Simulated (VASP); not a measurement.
A run of VASP 6.6.1 is set up as follows.

File INCAR:

```
PREC = Accurate ; ENCUT = 520
EDIFF = 1E-7 ; ISMEAR = 0
SIGMA = 0.1 ; LREAL = F
LASPH = T ; NELM = 100
ALGO = Normal ; ISIF = 2
LWAVE = F ; LCHARG = F
GGA = PE ; NBANDS = 34
```

KPOINTS

```
regular mesh
0
Gamma
  12 12 4
```

Contents of POSCAR:

```
Ga2SnO2
1.0
    3.1804019488      0.0000000000      0.0000000000
   -1.5902009744      2.7543088819      0.0000000000
    0.0000000000      0.0000000000      9.4015657902
Ga Sn O
2 1 2
Direct
    0.3333333333      0.6666666667      0.2746265361
    0.6666666667      0.3333333333      0.7253734639
    0.0000000000      0.0000000000      0.0000000000
    0.6666666667      0.3333333333      0.3465287572
    0.3333333333      0.6666666667      0.6534712428
```

Potentials or basis: VASP PAW PBE potentials, release 64 (Ga_d, Sn_d, O).

Run with:

```bash
$ cat potpaw_PBE.64/Ga_d/POTCAR potpaw_PBE.64/Sn_d/POTCAR potpaw_PBE.64/O/POTCAR > POTCAR
$ mpirun -np 1 vasp_std > vasp.out
```

Problem. What does it give for the pressure?

Solution. 0.3 GPa.

Problem. What does it give for the largest force?

Solution. 0.041 eV/Å.

Problem. Estimate the band gap on the k mesh.

Solution. Zero (bands 26 and 27 overlap by 0.96 eV).

Forces on the atoms (eV/Å):
```
Ga   0.000  0.000 -0.039
Ga   0.000  0.000  0.039
Sn   0.000  0.000  0.000
O    0.000  0.000  0.041
O    0.000  0.000 -0.041
```

Caveat: spin-orbit coupling is left out, which moves the levels of the heavy elements.

Timing: the PBE single point behind this (5 atoms in its input) took 5.3 min of wall time on one MPI rank of Intel Xeon 8259CL. The host was shared with other jobs, which can slow a run.
